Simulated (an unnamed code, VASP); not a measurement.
# Li in VASP and in the unnamed code

The input INCAR:

```
SYSTEM = Li
PREC = Accurate
ENCUT = 750
EDIFF = 1E-6
ISMEAR = 1
SIGMA = 0.36
LREAL = .FALSE.
LASPH = .TRUE.
NELM = 120
ALGO = Normal
ISIF = 2
LWAVE = .FALSE.
LCHARG = .FALSE.
GGA = PS
NBANDS = 14
GGA_COMPAT = .FALSE.
```

KPOINTS

```
regular mesh
0
G
  6 6 2
  0 0 0
```

POSCAR

```
Li
1.0
    3.0343856762      0.0000000000      0.0000000000
   -1.5171928381      2.6278550805      0.0000000000
    0.0000000000      0.0000000000     10.2162076700
Li
4
Direct
    0.0000000000      0.0000000000      0.0000000000
    0.3333333333      0.6666666667      0.2500000000
    0.0000000000      0.0000000000      0.5000000000
    0.6666666667      0.3333333333      0.7500000000
```

Input for the unnamed code:

```yaml
crystal:
  lattice:
    - [3.0343856762, 0.0, 0.0]
    - [-1.5171928381, 2.6278550805, 0.0]
    - [0.0, 0.0, 10.21620767]
  atoms:
    - { symbol: Li, position: [0.0, 0.0, 0.0] }
    - { symbol: Li, position: [0.3333333333, 0.6666666667, 0.25] }
    - { symbol: Li, position: [0.0, 0.0, 0.5] }
    - { symbol: Li, position: [0.6666666667, 0.3333333333, 0.75] }
basis: {}
kpoints:
  mp_grid: { grid: [6, 6, 2] }
hamiltonian:
  xc: pbesol
  pseudopotentials: { kind: paw, source: dft }
scf:
  occupations: { method: methfessel_paxton, width: 0.36 }
output:
  forces: true
  stress: true
  eigenvalues: true
```

Alike in both runs: task single point; functional PBEsol; k mesh 6 × 6 × 2; occupations methfessel-paxton of order 1, width 0.36 eV; no spin polarisation.

|  | VASP | unnamed code |
| --- | --- | --- |
| version | VASP 6.6.1 | unnamed code |
| potentials or method | VASP PAW PBE potentials, release 64 (Li_sv) | scalar-relativistic, plane waves |
| plane-wave cutoff (eV) | 750 | 780 |
| valence electrons in the cell | 12 | 12 |

The unnamed code gave:

```
gap on the k mesh at the Fermi level (eV)                     : none
pressure (GPa)                                                : -0.1
traceless stress, the component that is largest in VASP (GPa) : -1.72
```

**Question.** Estimate VASP's values.

**Answer.** gap on the k mesh at the Fermi level (eV): none; pressure (GPa): -0.2; traceless stress, the component that is largest in VASP (GPa): -1.72.

VASP's potentials were made for PBE, not for PBEsol. A gap of «none» marks a metal or a gap that the smearing closes.

The k mesh is coarse, so the values compare programs but aren't converged.

How long it took:

- unnamed code: 3 s of wall time on 1 thread (processor not recorded), started by `dft run input.yaml --threads 1 --pin off --max-ram 1331MiB --backend cpu --events-out ev --progress --plain --runs-dir out`.

Each run was timed once on a host shared with other jobs, which can slow it. A time includes anything else that the run computed. The unnamed code was a development build.
